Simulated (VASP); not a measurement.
# Hg in VASP: further runs, part 2 of 2

VASP 6.6.1. The steps go on from the part before.

## (4) Single point, PBE (equal xy, yz and zx shear strains of +1 %)

Contents of INCAR:

```
SYSTEM = Hg
ALGO     = Normal         ! electronic algorithm
EDIFF    = 1E-6           ! SCF threshold, eV
ENCUT    = 520            ! plane-wave cutoff, eV
GGA      = PE             ! functional
ISIF     = 2              ! what is computed and relaxed
ISMEAR   = -1             ! smearing method
LASPH    = .TRUE.         ! aspherical terms in the spheres
LCHARG   = .TRUE.         ! write CHGCAR
LELF     = .TRUE.         ! ELF
LREAL    = .FALSE.        ! projectors in reciprocal space
LVHAR    = .TRUE.       
LWAVE    = .FALSE.        ! write WAVECAR
NBANDS   = 12             ! bands
NELM     = 100            ! most SCF steps
PREC     = Accurate       ! precision mode
SIGMA    = 0.05           ! smearing width, eV
```

Contents of KPOINTS:

```
k-points
0
G
  12 12 12
  0 0 0
```

Contents of POSCAR:

```
Hg
1.0
    3.0936052857      0.0154680264      0.0154680264
    0.0154680264      3.0936052857      0.0154680264
    0.0154680264      0.0154680264      3.0936052857
Hg
1
Direct
    0.0000000000      0.0000000000      0.0000000000
```

Potentials or basis: VASP PAW PBE potentials, release 64 (Hg).

Run with:

```
cat potpaw_PBE.64/Hg/POTCAR > POTCAR
mpirun -np 1 vasp_std > vasp.out
```

OUTCAR:

```text
SYSTEM = Hg
   EDIFF = 1E-6
   ENCUT = 520
   GGA = PE
   ISIF = 2
   ISMEAR = -1
   LASPH = .TRUE.
   LREAL = .FALSE.
   NELM = 100
   PREC = Accurate

 ion  position               nearest neighbor table
   1  0.000  0.000  0.000-

  LATTYP: Found a trigonal (rhomboedric) cell.
 ALAT       =     3.0936826249
 COS(alpha) =     0.0100244988

  Lattice vectors:

 A1 = (   3.0936052857,   0.0154680264,   0.0154680264)
 A2 = (   0.0154680264,   3.0936052857,   0.0154680264)
 A3 = (   0.0154680264,   0.0154680264,   3.0936052857)

[... 537 lines left out ...]

 [... further k-points ...]

------------------------ aborting loop because EDIFF is reached ----------------------------------------

  FORCE on cell =-STRESS in cart. coord.  units (eV):
  Direction    XX          YY          ZZ          XY          YZ          ZX
  --------------------------------------------------------------------------------------
  -------------------------------------------------------------------------------------
  Total        0.0296169      0.0296169      0.0296169      0.0063162      0.0063162      0.0063162
  in kB        1.6028338      1.6028338      1.6028338      0.3418275      0.3418275      0.3418275
  external PRESSURE =       1.6028338 kB  Pullay stress =       0.0000000 kB

 VOLUME and BASIS-vectors are now :
 -----------------------------------------------------------------------------
  energy-cutoff  :      520.00
  volume of cell :       29.60
      direct lattice vectors                 reciprocal lattice vectors
     3.093605286  0.015468026  0.015468026     0.323263526 -0.001608276 -0.001608276
     0.015468026  3.093605286  0.015468026    -0.001608276  0.323263526 -0.001608276
     0.015468026  0.015468026  3.093605286    -0.001608276 -0.001608276  0.323263526

 POSITION                                       TOTAL-FORCE (eV/Angst)
 -----------------------------------------------------------------------------------
      0.00000      0.00000      0.00000         0.000000     -0.000000      0.000000
 -----------------------------------------------------------------------------------
    total drift:                                0.000000      0.000000      0.000000

  FREE ENERGIE OF THE ION-ELECTRON SYSTEM (eV)
  ---------------------------------------------------
  free  energy   TOTEN  =        -0.1620945697 eV

  energy  without entropy=       -0.1582279106  energy(sigma->0) =       -0.16016124
```

Wall time 32 s (1 thread of Intel Xeon 8259CL, shared host); peak memory 0.19 GiB.

Results:

| Property | Result |
| --- | --- |
| Free energy | -0.1621 eV |
| Pressure | 0.2 GPa |
| Band gap on the k mesh | zero (bands 6 and 7 overlap by 5.06 eV) |

Caveat: the cell differs from its parent crystal (equal xy, yz and zx shear strains of +1 %); spin-orbit coupling is left out, which moves the levels of the heavy elements.

## (5) Relaxation of cell and atoms, PBE

This run uses another cell than the first one, of 30.52 Å³/atom.

Contents of INCAR:

```
  ALGO = Normal
  EDIFF = 1E-7
  EDIFFG = -0.005
  ENCUT = 600
  GGA = PE
  IBRION = 2
  ISIF = 3
  ISMEAR = -1
  LASPH = T
  LCHARG = F
  LREAL = F
  LWAVE = F
  NELM = 80
  NSW = 100
  PREC = Accurate
  SIGMA = 0.05
```

Contents of KPOINTS:

```
k-points
0
Gamma
  12 12 12
```

Contents of POSCAR:

```
Hg
1.0
    3.1249785760      0.0000000000      0.0000000000
    0.0000000000      3.1249785760      0.0000000000
    0.0000000000      0.0000000000      3.1249785760
Hg
1
Direct
    0.0000000000      0.0000000000      0.0000000000
```

Run with:

```
cat potpaw_PBE.64/Hg/POTCAR > POTCAR
mpirun -np 1 vasp_std > vasp.out
```

Run time: 57 s. Hardware: 1 thread of Intel Xeon 8259CL, shared host; peak memory 0.18 GiB.

The run converged. Its results:

```yaml
Free_energy: -0.1624 eV
Relaxed_volume: 30.35 Å³/atom
Relaxed_cell: a = 3.119 Å, b = 3.119 Å, c = 3.119 Å, α = 90.00°, β = 90.00°, γ = 90.00°
Space_group_after_relaxing_to_0.1_Å: Pm-3m (No. 221)
Energy_gained_by_relaxing: 0.0 meV/atom
Ionic_steps: 3
Pressure_after_relaxing: 0.0 GPa
Band_gap_on_the_k_mesh: zero (bands 6 and 7 overlap by 4.73 eV)
```

Final structure:
```
CELL_PARAMETERS angstrom
3.11943 0.00000 0.00000
0.00000 3.11943 0.00000
0.00000 0.00000 3.11943
ATOMIC_POSITIONS crystal
Hg 0.00000 0.00000 0.00000
```

Levels at points of the mesh, in eV from the Fermi level:
```tsv
k point	band 3	band 4	band 5	band 6	band 7	band 8	band 9	band 10
(0.00, 0.00, 0.00)	-7.57	-5.91	-5.91	-5.91	9.37	9.37	9.37	12.44
(0.50, 0.00, 0.00)	-6.42	-6.42	-5.86	-2.99	-1.28	12.71	12.71	13.94
(0.50, 0.50, 0.00)	-6.34	-6.34	-5.42	0.06	1.57	1.57	6.97	16.84
(0.50, 0.50, 0.50)	-7.13	-5.39	-5.39	3.45	4.44	4.44	4.44	8.67
```

Caveat: spin-orbit coupling is left out, which moves the levels of the heavy elements.

## (6) Summary

| task | cell | cutoff (eV) | gap on the mesh (eV) | pressure (GPa) |
| --- | --- | --- | --- | --- |
| single point | a = 3.154 Å, 1 atom | 520 | none | -0.2 |
| single point | a = 3.094 Å, 1 atom | 520 | none | 0.1 |
| single point | a = 3.094 Å, angles 89.4°, 1 atom | 520 | none | 0.2 |
| relaxation of cell and atoms | relaxed from a = 3.125 Å, 1 atom | 600 | none | 0.0 |

Alike in all rows: level PBE; potentials or basis VASP PAW PBE potentials, release 64 (Hg); no spin polarisation; k mesh 12 × 12 × 12; smearing fermi-dirac 0.05 eV.

Caveats: spin-orbit coupling is left out, which moves the levels of the heavy elements.

Total energies depend on the potentials used, so only differences within one code and one set of settings carry meaning.
